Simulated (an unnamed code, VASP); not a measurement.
ZnS: VASP beside the unnamed code

File POSCAR:

```
ZnS
1.0
    1.9030712000      1.0987386696      9.3519478333
   -1.9030712000      1.0987386696      9.3519478333
    0.0000000000     -2.1974773392      9.3519478333
Zn S
3 3
Direct
    0.9999711367      0.9999711367      0.9999711367
    0.2222694100      0.2222694100      0.2222694100
    0.4446134433      0.4446134433      0.4446134433
    0.0832671700      0.0832671700      0.0832671700
    0.5278423033      0.5278423033      0.5278423033
    0.3053625400      0.3053625400      0.3053625400
```

Contents of INCAR.step1:

```
SYSTEM = ZnS
  ALGO = Normal
  EDIFF = 1E-5
  ENCUT = 550
  GGA = PE
  GGA_COMPAT = .False.
  ISMEAR = 0
  LASPH = .True.
  LCHARG = .False.
  LDAU = .True.
  LDAUJ = 0 0
  LDAUL = 2 -1
  LDAUTYPE = 2
  LDAUU = 1 0
  LREAL = .False.
  LWAVE = .True.
  NBANDS = 36
  NELM = 200
  PREC = Accurate
  SIGMA = 0.01
```

Contents of INCAR.step2:

```
SYSTEM = ZnS
  ALGO = Normal
  EDIFF = 1E-6
  ENCUT = 550
  GGA_COMPAT = .False.
  ISIF = 2
  ISMEAR = 0
  ISTART = 1
  LASPH = .True.
  LCHARG = .True.
  LDAU = .True.
  LDAUJ = 0 0
  LDAUL = 2 -1
  LDAUPRINT = 1
  LDAUTYPE = 2
  LDAUU = 1 0
  LELF = .True.
  LMIXTAU = .True.
  LREAL = .False.
  LVHAR = .True.
  LWAVE = .False.
  METAGGA = R2SCAN
  NBANDS = 36
  NELM = 200
  PREC = Accurate
  SIGMA = 0.01
```

File KPOINTS:

```
k-points
0
Gamma
  6 6 6
  0 0 0
```

Input for the unnamed code:

```yaml
crystal:
  lattice:
    a: 3.8061424
    b: 3.8061424
    c: 28.0558435
    alpha: 90.0
    beta: 90.0
    gamma: 120.0
  space_group: 160
  atoms:
    - { symbol: Zn, position: [0.6666666666666666, 0.3333333333333333, 0.33330447] }
    - { symbol: Zn, position: [0.0, 0.0, 0.22226941] }
    - { symbol: Zn, position: [0.3333333333333333, 0.6666666666666666, 0.11128011] }
    - { symbol: S, position: [0.0, 0.0, 0.08326717] }
    - { symbol: S, position: [0.3333333333333333, 0.6666666666666666, 0.19450897] }
    - { symbol: S, position: [0.0, 0.0, 0.30536254] }
  reduce_to_primitive: true
kpoints:
  mp_grid:
    grid: [6, 6, 6]
hamiltonian:
  xc: r2scan
  hubbard:
    - { species: Zn, l: d, u_eff: 1.0 }
scf:
  occupations:
    method: fixed
output:
  eigenvalues: true
```

Alike in both runs: task single point; functional r2SCAN; k mesh 6 × 6 × 6; no spin polarisation; Hubbard terms Zn d U = 1.0 eV.

```csv
,VASP,unnamed code
version,VASP 6.6.1,unnamed code
potentials or method,"VASP PAW PBE potentials, release 64 (Zn, S), cutoff 550 eV","plane waves, PAW"
occupations,"gaussian, width 0.01 eV",fixed
valence electrons in the cell,54,54
```

```csv
,VASP,unnamed code,unnamed code less VASP
gap on the k mesh at the Fermi level (eV),2.84,2.80,-0.039
```

VASP's potentials were made for PBE, not for r2SCAN. The programs project onto different local orbitals, so the same U acts differently, and such runs can settle in different states.
